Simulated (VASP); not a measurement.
# ZnSnN2 (R-3m) in VASP: notebook

ZnSnN2 is run at these levels: PBE; tasks: single point, relaxation of cell and atoms.

All numbers are computed with VASP 6.6.1; they aren't measurements. Logs are shortened: lines on timing, memory, paths and dates and some standing lists are left out, and cuts for length are marked.

## Step 1: The cell of the first run

Symmetry: R-3m, No. 166, trigonal system. Conventional cell: a = 3.208 Å, b = 3.208 Å, c = 15.631 Å, α = 90.00°, β = 90.00°, γ = 120.00°. Within 3.0 Å of Zn (site symmetry -3m) lie 6 N at 2.30 Å. Sn (site symmetry -3m) has 6 N at 2.23 Å within 3.0 Å. N (site symmetry 3m) has 3 Sn at 2.23 Å and 3 Zn at 2.30 Å and 12 N at 3.11 to 3.29 Å within 3.3 Å.

## Step 2: Single point, PBE

File INCAR:

```
SYSTEM = ZnSnN2
ALGO = Normal
EDIFF = 1E-6
ENCUT = 600
GGA = PE
GGA_COMPAT = .FALSE.
ISIF = 2
ISMEAR = 0
LASPH = .TRUE.
LCHARG = .FALSE.
LREAL = .FALSE.
LWAVE = .FALSE.
NBANDS = 26
NELM = 120
PREC = Accurate
SIGMA = 0.15
```

File KPOINTS:

```
k-points
0
G
  5 5 5
  0 0 0
```

File POSCAR:

```
ZnSnN2
1.0
    1.6039889215      0.9260634340      5.2103972666
   -1.6039889215      0.9260634340      5.2103972666
    0.0000000000     -1.8521268728      5.2103972657
Zn Sn N
1 1 2
Direct
    0.5000000000      0.5000000000      0.5000000000
    0.0000000000      0.0000000000      0.0000000000
    0.7464270782      0.7464270782      0.7464270782
    0.2535729218      0.2535729218      0.2535729218
```

Potentials or basis: VASP PAW PBE potentials, release 64 (Zn, Sn_d, N).

Started as:

```
$ cat potpaw_PBE.64/Zn/POTCAR potpaw_PBE.64/Sn_d/POTCAR potpaw_PBE.64/N/POTCAR > POTCAR
$ mpirun -np 1 vasp_std > vasp.out
```

OUTCAR:

```text
SYSTEM = ZnSnN2
   EDIFF = 1E-6
   ENCUT = 600
   GGA = PE
   ISIF = 2
   ISMEAR = 0
   LASPH = .TRUE.
   LREAL = .FALSE.
   NELM = 120
   PREC = Accurate

 ion  position               nearest neighbor table
   1  0.500  0.500  0.500-   4 2.30   3 2.30   4 2.30   4 2.30   3 2.30   3 2.30   2 3.20   2 3.20
                             2 3.20   2 3.20   2 3.20   2 3.20
   2  0.000  0.000  0.000-   3 2.23   4 2.23   3 2.23   3 2.23   4 2.23   4 2.23   1 3.20   1 3.20
                             1 3.20   1 3.20   1 3.20   1 3.20
   3  0.746  0.746  0.746-   2 2.23   2 2.23   2 2.23   1 2.30   1 2.30   1 2.30
   4  0.254  0.254  0.254-   2 2.23   2 2.23   2 2.23   1 2.30   1 2.30   1 2.30

  LATTYP: Found a trigonal (rhomboedric) cell.
 ALAT       =     5.5297932710
 COS(alpha) =     0.8317268080

  Lattice vectors:

 A1 = (   1.6039889215,   0.9260634340,   5.2103972666)
 A2 = (  -1.6039889215,   0.9260634340,   5.2103972666)
 A3 = (   0.0000000000,  -1.8521268728,   5.2103972657)

Analysis of symmetry for initial positions (statically):
=====================================================================
 Subroutine PRICEL returns:
 Original cell was already a primitive cell.

 Routine SETGRP: Setting up the symmetry group for a
 trigonal (rhombohedral) supercell.

 Subroutine GETGRP returns: Found 12 space group operations
 (whereof 12 operations were pure point group operations)
 out of a pool of 12 trial point group operations.

The static configuration has the point symmetry D_3d.

Analysis of symmetry for dynamics (positions and initial velocities):
=====================================================================
 Subroutine PRICEL returns:
 Original cell was already a primitive cell.

 Routine SETGRP: Setting up the symmetry group for a
 trigonal (rhombohedral) supercell.

 Subroutine GETGRP returns: Found 12 space group operations
 (whereof 12 operations were pure point group operations)
 out of a pool of 12 trial point group operations.

The dynamic configuration has the point symmetry D_3d.

 Subroutine INISYM returns: Found 12 space group operations
 (whereof 12 operations are pure point group operations),
 and found     1 'primitive' translations

----------------------------------------------------------------------------------------

                                     Primitive cell

  volume of cell :      46.4370

  direct lattice vectors                    reciprocal lattice vectors
     1.603988922  0.926063434  5.210397267     0.311722851  0.179973272  0.063974648
    -1.603988922  0.926063434  5.210397267    -0.311722851  0.179973272  0.063974648
     0.000000000 -1.852126873  5.210397266     0.000000000 -0.359946544  0.063974648

  length of vectors
     5.529793271  5.529793271  5.529793271     0.365587569  0.365587569  0.365587569

  position of ions in fractional coordinates (direct lattice)
     0.500000000  0.500000000  0.500000000
     0.000000000  0.000000000  0.000000000
     0.746427078  0.746427078  0.746427078
     0.253572922  0.253572922  0.253572922

  ion indices of the primitive-cell ions
   primitive index   ion index
                 1           1
                 2           2
                 3           3
                 4           4

----------------------------------------------------------------------------------------

 KPOINTS: k-points

Automatic generation of k-mesh.
 Grid dimensions read from file:
 generate k-points for:    5    5    5

 Generating k-lattice:

  Cartesian coordinates                     Fractional coordinates (reciprocal lattice)
     0.062344570  0.035994654  0.012794930     0.200000000 -0.000000000  0.000000000
    -0.062344570  0.035994654  0.012794930    -0.000000000  0.200000000  0.000000000
     0.000000000 -0.071989309  0.012794930     0.000000000  0.000000000  0.200000000

  Length of vectors
     0.073117514  0.073117514  0.073117514

  Shift w.r.t. Gamma in fractional coordinates (k-lattice)
     0.000000000  0.000000000  0.000000000

 Subroutine IBZKPT returns following result:
 ===========================================

 Found     19 irreducible k-points:

 Following reciprocal coordinates:
            Coordinates               Weight
  0.000000  0.000000  0.000000      1.000000
  0.200000  0.000000  0.000000      6.000000
  0.400000  0.000000  0.000000      6.000000
  0.200000  0.200000  0.000000      6.000000
  0.400000  0.200000  0.000000     12.000000
 -0.400000  0.200000 -0.000000     12.000000
[... 11 lines left out ...]
  0.400000  0.400000  0.400000      2.000000
 -0.400000  0.400000  0.400000      6.000000
   k-points           NKPTS =     19   k-points in BZ     NKDIM =     19   number of bands    NBANDS=     26
   number of dos      NEDOS =    301   number of ions     NIONS =      4
   total plane-waves  NPLWV = 110592
   dimension x,y,z NGX =    48 NGY =   48 NGZ =   48
   dimension x,y,z NGXF=    96 NGYF=   96 NGZF=   96
   ions per type =               1   1   2
   NGX,Y,Z   is equivalent  to a cutoff of  14.43, 14.43, 14.43 a.u.
   NGXF,Y,Z  is equivalent  to a cutoff of  28.86, 28.86, 28.86 a.u.
 SYSTEM =  ZnSnN2
   PREC   = accura    normal or accurate (medium, high low for compatibility)
   ISTART =      0    job   : 0-new  1-cont  2-samecut
   ICHARG =      2    charge: 1-file 2-atom 10-const
   ISPIN  =      1    spin polarized calculation?
   LNONCOLLINEAR =      F non collinear calculations
   LSORBIT =      F    spin-orbit coupling
   LASPH  =      T    aspherical Exc in radial PAW
   ENCUT  =  600.0 eV  44.10 Ry    6.64 a.u.  11.04 11.04 11.04*2*pi/ulx,y,z
   NELM   =    120;   NELMIN=  2; NELMDL= -5     # of ELM steps
   EDIFF  = 0.1E-05   stopping-criterion for ELM
   LREAL  =      F    real-space projection
   EDIFFG = 0.1E-04   stopping-criterion for IOM
   NSW    =      0    number of steps for IOM
   IBRION =     -1    ionic relax: 0-MD 1-quasi-New 2-CG
   NFREE  =      0    steps in history (QN), initial steepest desc. (CG)
   ISIF   =      2    stress and relaxation
   ISYM   =      2    0-nonsym 1-usesym 2-fastsym
   POTIM  = 0.5000    time-step for ionic-motion
   TEBEG  =    0.0;   TEEND  =   0.0 temperature during run
   PSTRESS=    0.0 pullay stress
   NELECT =      36.0000    total number of electrons
   NUPDOWN=      -1.0000    fix difference up-down
   EMIN   =  10.00;   EMAX   =-10.00  energy-range for DOS
   EFERMI =   0.00;   METHOD = LEGACY
   ISMEAR =     0;   SIGMA  =   0.15  broadening in eV -4-tet -1-fermi 0-gaus
   EFERMI_NEDOS =   21; number of points for ismear=-14 and -15
   IALGO  =     38    algorithm
   IMIX   =      4    mixing-type and parameters
     AMIX     =   0.40;   BMIX     =  1.00
     AMIX_MAG =   1.60;   BMIX_MAG =  1.00
  volume/ion in A,a.u.               =      11.61        78.34
  Fermi-wavevector in a.u.,A,eV,Ry     =   1.503907  2.841972 30.772784  2.261736
  Thomas-Fermi vector in A             =   2.614956
   LORBIT       =      0    0 simple, 1 ext, 2 COOP (PROOUT), +10 PAW based schemes
   GGA     = PE    functional components
   LHFCALC =     F    Hartree Fock is set to
   AEXX    =    0.0000 exact exchange contribution
   IVDW    =     0    specifies the selected vdW correction
   LEPSILON=     F    determine dielectric tensor
   LRPA    =     F    only Hartree local field effects (RPA)
 non-spin polarized calculation
 Gauss-broadening in eV      SIGMA  =   0.15
  energy-cutoff  :      600.00
  volume of cell :       46.44
 maximum number of plane-waves:      1567
 NGX is ok and might be reduce to    48
   NGX = 23   NGY = 23   NGZ = 23

 number of electron      36.0000002 magnetization

 Free energy of the ion-electron system (eV)
  ---------------------------------------------------
  ext. energy  EPLUGINS =         0.00000000
  ---------------------------------------------------
  free energy    TOTEN  =       -20.31145160 eV

  energy without entropy =      -20.31100541  energy(sigma->0) =      -20.31122850

 E-fermi :   7.4235     XC(G=0): -12.1399

 val. band max:        7.1712890355   @ k =  -0.2000   0.2000   0.0000
 cond. band min:       7.5930463598   @ k =   0.0000   0.0000   0.0000
 fundamental gap:      0.4217573244
 Fermi energy:         7.4234509976

 k-point     1 :       0.0000    0.0000    0.0000
  band No.  band energies     occupation
      1     -13.8726      2.00000
      2     -13.8685      2.00000
      3     -13.8685      2.00000
      4     -13.7039      2.00000
      5     -13.7039      2.00000
      6      -9.1437      2.00000
[... 18 lines left out ...]
     25      20.7973      0.00000
     26      20.8031      0.00000

 k-point     2 :       0.2000    0.0000    0.0000
  band No.  band energies     occupation
      1     -13.9497      2.00000
      2     -13.8101      2.00000
      3     -13.7879      2.00000
      4     -13.7707      2.00000
      5     -13.7141      2.00000
      6      -8.5549      2.00000
[... 18 lines left out ...]
     25      17.6080      0.00000
     26      19.2391      0.00000

 k-point     3 :       0.4000    0.0000    0.0000
  band No.  band energies     occupation
      1     -14.1084      2.00000
      2     -13.8673      2.00000
      3     -13.7556      2.00000
      4     -13.6878      2.00000
      5     -13.6289      2.00000
      6      -7.0699      2.00000
[... 18 lines left out ...]
     25      17.0694      0.00000
     26      18.9057      0.00000

 k-point     4 :       0.2000    0.2000    0.0000
  band No.  band energies     occupation
      1     -13.9501      2.00000
      2     -13.8087      2.00000
      3     -13.7878      2.00000
      4     -13.7716      2.00000
      5     -13.7141      2.00000
      6      -8.5229      2.00000
[... 18 lines left out ...]
     25      18.6201      0.00000
     26      18.9771      0.00000
[... 351 lines left out ...]
      1     -14.1097      2.00000
      2     -13.8683      2.00000
      3     -13.7554      2.00000
      4     -13.6871      2.00000
      5     -13.6289      2.00000
      6      -6.9154      2.00000
[... 18 lines left out ...]
     25      16.5583      0.00000
     26      19.6562      0.00000

 k-point    18 :       0.4000    0.4000    0.4000
  band No.  band energies     occupation
      1     -13.8712      2.00000
      2     -13.8683      2.00000
      3     -13.8683      2.00000
      4     -13.7035      2.00000
      5     -13.7035      2.00000
      6      -8.7774      2.00000
[... 18 lines left out ...]
     25      19.0445      0.00000
     26      19.0445      0.00000

 k-point    19 :      -0.4000    0.4000    0.4000
  band No.  band energies     occupation
      1     -13.9504      2.00000
      2     -13.8090      2.00000
      3     -13.7877      2.00000
      4     -13.7716      2.00000
      5     -13.7139      2.00000
      6      -8.1918      2.00000
[... 18 lines left out ...]
     25      16.5873      0.00000
     26      19.1661      0.00000

------------------------ aborting loop because EDIFF is reached ----------------------------------------

  FORCE on cell =-STRESS in cart. coord.  units (eV):
  Direction    XX          YY          ZZ          XY          YZ          ZX
  --------------------------------------------------------------------------------------
  -------------------------------------------------------------------------------------
  Total       -0.1240322     -0.1240322     -0.0083731      0.0000000     -0.0000000      0.0000000
  in kB       -4.2793804     -4.2793804     -0.2888889      0.0000000     -0.0000000      0.0000000
  external PRESSURE =      -2.9492166 kB  Pullay stress =       0.0000000 kB

 VOLUME and BASIS-vectors are now :
 -----------------------------------------------------------------------------
  energy-cutoff  :      600.00
  volume of cell :       46.44
      direct lattice vectors                 reciprocal lattice vectors
     1.603988922  0.926063434  5.210397267     0.311722851  0.179973272  0.063974648
    -1.603988922  0.926063434  5.210397267    -0.311722851  0.179973272  0.063974648
     0.000000000 -1.852126873  5.210397266     0.000000000 -0.359946544  0.063974648

 POSITION                                       TOTAL-FORCE (eV/Angst)
 -----------------------------------------------------------------------------------
      0.00000     -0.00000      7.81560         0.000000      0.000000     -0.000000
      0.00000      0.00000      0.00000         0.000000      0.000000     -0.000000
      0.00000     -0.00000     11.66754         0.000000      0.000000     -0.004080
      0.00000     -0.00000      3.96365         0.000000     -0.000000      0.004080
 -----------------------------------------------------------------------------------
    total drift:                                0.000000      0.000000      0.000000

  FREE ENERGIE OF THE ION-ELECTRON SYSTEM (eV)
  ---------------------------------------------------
  free  energy   TOTEN  =       -20.3114516016 eV

  energy  without entropy=      -20.3110054050  energy(sigma->0) =      -20.31122850
```

Run time: 41 s. Hardware: 1 thread of Intel Xeon 8481C, shared host; peak memory 0.34 GiB.

What came out:

- Free energy: -20.3115 eV
- Pressure: -0.3 GPa
- Largest force: 0.004 eV/Å
- Band gap on the k mesh: 0.42 eV (least direct gap 0.62 eV)

Forces on the atoms (eV/Å):
```
Zn   0.000  0.000  0.000
Sn   0.000  0.000  0.000
N    0.000  0.000 -0.004
N    0.000  0.000  0.004
```

Stress tensor (GPa, compression positive):
```
-0.43  0.00  0.00
 0.00 -0.43  0.00
 0.00  0.00 -0.03
```

Caveat: the k points lie up to 0.46 Å⁻¹ apart; semilocal functionals underestimate gaps, and a narrow one can read as zero; spin-orbit coupling is left out, which moves the levels of the heavy elements. A k mesh can miss the band edges.

## Step 3: Relaxation of cell and atoms, PBE

This run uses another cell than the first one, of 13.59 Å³/atom.

File INCAR:

```
ALGO     = Normal         # electronic algorithm
EDIFF    = 1E-7           # SCF threshold, eV
EDIFFG   = -0.08          # ionic threshold
ENCUT    = 600            # plane-wave cutoff, eV
GGA      = PE             # functional
GGA_COMPAT= False        
IBRION   = 2              # ionic algorithm
ISIF     = 3              # what is computed and relaxed
ISMEAR   = 0              # smearing method
LASPH    = True           # aspherical terms in the spheres
LCHARG   = False          # write CHGCAR
LREAL    = False          # projectors in reciprocal space
LWAVE    = False          # write WAVECAR
NELM     = 120            # most SCF steps
NELMIN   = 4            
NSW      = 36             # ionic steps
PREC     = Accurate       # precision mode
SIGMA    = 0.15           # smearing width, eV
```

File KPOINTS:

```
k-points
0
Gamma
  5 5 5
```

File POSCAR:

```
ZnSnN2
1.0
    1.7024240500      0.9828949800      5.4144373500
   -1.7024240500      0.9828949800      5.4144373500
    0.0000000000     -1.9657899700      5.4144373500
Zn Sn N
1 1 2
Direct
    0.5000000000      0.5000000000      0.5000000000
    0.0000000000      0.0000000000      0.0000000000
    0.7430000000      0.7430000000      0.7430000000
    0.2570000000      0.2570000000      0.2570000000
```

Potentials or basis: VASP PAW PBE potentials, release 64 (Zn, Sn_d, N).

Started as:

```
$ cat potpaw_PBE.64/Zn/POTCAR potpaw_PBE.64/Sn_d/POTCAR potpaw_PBE.64/N/POTCAR > POTCAR
$ mpirun -np 1 vasp_std > vasp.out
```

It took 6.7 min on 1 thread of Intel Xeon 8481C, shared host; peak memory 0.37 GiB.

Results (log left out):

- Free energy: -20.3228 eV
- Relaxed volume: 11.63 Å³/atom
- Relaxed cell: a = 5.541 Å, b = 5.541 Å, c = 5.541 Å, α = 33.64°, β = 33.64°, γ = 33.64°
- Space group after relaxing (to 0.1 Å): R-3m (No. 166)
- Energy gained by relaxing: 132.0 meV/atom
- Ionic steps: 7
- Pressure after relaxing: -0.5 GPa
- Band gap on the k mesh: 0.42 eV (least direct gap 0.60 eV)

Stress tensor (GPa, compression positive):
```
-0.43  0.00  0.00
 0.00 -0.43  0.00
 0.00  0.00 -0.68
```

Step by step:
```tsv
step	energy change (eV)	largest force (eV/Å)	pressure (GPa)	volume (Å³)
1	0.0000	0.0121	-17.51	54.36
2	-0.3355	1.2478	15.63	43.48
3	-0.4888	0.7226	-0.08	46.90
4	-0.4888	0.7410	0.45	46.76
5	-0.5228	0.2666	0.38	46.44
6	-0.5263	0.0614	0.43	46.31
7	-0.5281	0.0012	-0.52	46.51
```

Final structure:
```
Zn Sn N
1.0
     1.60337    0.92571    5.22225
    -1.60337    0.92571    5.22225
     0.00000   -1.85142    5.22225
Zn Sn N
1 1 2
Direct
  0.50000 0.50000 0.50000
  0.00000 0.00000 0.00000
  0.74634 0.74634 0.74634
  0.25366 0.25366 0.25366
```

Levels at points of the mesh, in eV from the valence-band top:
| k point | band 16 | band 17 | band 18 | band 19 | band 20 | band 21 |
| --- | --- | --- | --- | --- | --- | --- |
| (0.00, 0.00, 0.00) | -0.75 | -0.18 | -0.18 | 0.42 | 3.37 | 7.74 |

Caveat: the k points lie up to 0.46 Å⁻¹ apart in the final cell; semilocal functionals underestimate gaps, and a narrow one can read as zero; spin-orbit coupling is left out, which moves the levels of the heavy elements.
